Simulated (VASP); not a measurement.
Set up this calculation in VASP 6.6.1, as the native input.

```yaml
Task: single point
Functional: PBE
Potentials_or_basis: VASP PAW PBE potentials, release 64 (Li_sv, As)
Cutoff: 750 eV
k_mesh: 6 × 6 × 6
Occupations: gaussian, width 0.1 eV
Spin: no spin polarisation
Dipole_correction: no
Further_INCAR_settings: ALGO = Normal; EDIFF = 1e-06; NBANDS = 12
```

The structure of Li2As lies in POSCAR:

```
Li2As
1.0
    0.0000000000      2.8038870238      2.8038870238
    2.8038870238      0.0000000000      2.8038870238
    2.8038870238      2.8038870238      0.0000000000
Li As
2 1
Direct
    0.2500000000      0.2500000000      0.2500000000
    0.7500000000      0.7500000000      0.7500000000
    0.0000000000      0.0000000000      0.0000000000
```

These files were run (other wordings do the same):

INCAR

```
SYSTEM = Li2As
  PREC = Accurate
  ENCUT = 750
  EDIFF = 1E-6
  ISMEAR = 0
  SIGMA = 0.1
  LREAL = .False.
  LASPH = .True.
  NELM = 120
  ALGO = Normal
  ISIF = 2
  LWAVE = .False.
  LCHARG = .False.
  GGA = PE
  NBANDS = 12
  GGA_COMPAT = .False.
```

KPOINTS

```
regular mesh
0
Gamma
  6 6 6
  0 0 0
```

Potentials or basis: VASP PAW PBE potentials, release 64 (Li_sv, As).

Command:

```sh
$ cat potpaw_PBE.64/Li_sv/POTCAR potpaw_PBE.64/As/POTCAR > POTCAR
$ mpirun -np 1 vasp_std > vasp.out
```

Results of the run:

* Pressure: 10.7 GPa
* Band gap on the k mesh: zero (an odd number of electrons rules out a gap without spin polarisation)

Caveat: the cell stands under pressure.

Wall time 16 s on 1 thread of Intel(R) Xeon(R) Processor (Emerald Rapids) (shared host), peak memory 0.2 GiB.
